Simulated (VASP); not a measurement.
## Pt: single point with PBEsol

Pt:

```
Pt
1.0
    -1.62383    1.62383    1.58422
     1.62383   -1.62383    1.58422
     1.62383    1.62383   -1.58422
Pt
1
Direct
  0.00000 0.00000 0.00000
```

This cell differs from its parent crystal: strain +0.025 along x and y, +0.000 along z.

* Program: VASP 6.6.1
* Task: single point
* Functional: PBEsol
* Potentials or basis: VASP PAW PBE potentials, release 64 (Pt)
* Cutoff: 500 eV
* k mesh: 22 × 22 × 22
* Occupations: gaussian, width 0.15 eV
* Spin: no spin polarisation
* Dipole correction: no
* Further INCAR settings: ALGO = Normal; EDIFF = 1e-06; NBANDS = 11

```yaml
Pressure: -20.5 GPa
Band_gap_on_the_k_mesh: zero (bands 5 and 6 overlap by 1.94 eV)
```

Stress tensor (GPa, compression positive):
```
-19.75   0.00   0.00
  0.00 -19.75   0.00
  0.00   0.00 -21.93
```

Levels at points of the mesh, in eV from the Fermi level:
```csv
k point,band 1,band 2,band 3,band 4,band 5,band 6,band 7,band 8,band 9,band 10
"(0.00, 0.00, 0.00)",-8.99,-3.31,-3.12,-3.12,-1.01,-0.76,16.94,16.94,17.41,26.05
"(0.50, 0.00, 0.00)",-6.05,-4.56,-1.00,-0.53,0.44,0.96,5.88,13.12,15.15,23.64
"(0.50, 0.50, 0.00)",-6.09,-4.35,-1.23,-0.66,0.29,0.92,5.68,13.42,15.73,23.32
"(0.50, 0.50, 0.50)",-5.54,-5.54,0.46,0.46,0.52,7.25,7.25,7.98,11.90,17.98
```

Wall time 88 s on 1 thread of Intel Xeon 8481C, with other jobs on the host, peak memory 0.25 GiB.

Caveat: the cell differs from its parent crystal (strain +0.025 along x and y, +0.000 along z); the cell stands under tension; the PAW data sets were made with another functional, which shifts forces and pressure a little; spin-orbit coupling is left out, which moves the levels of the heavy elements.
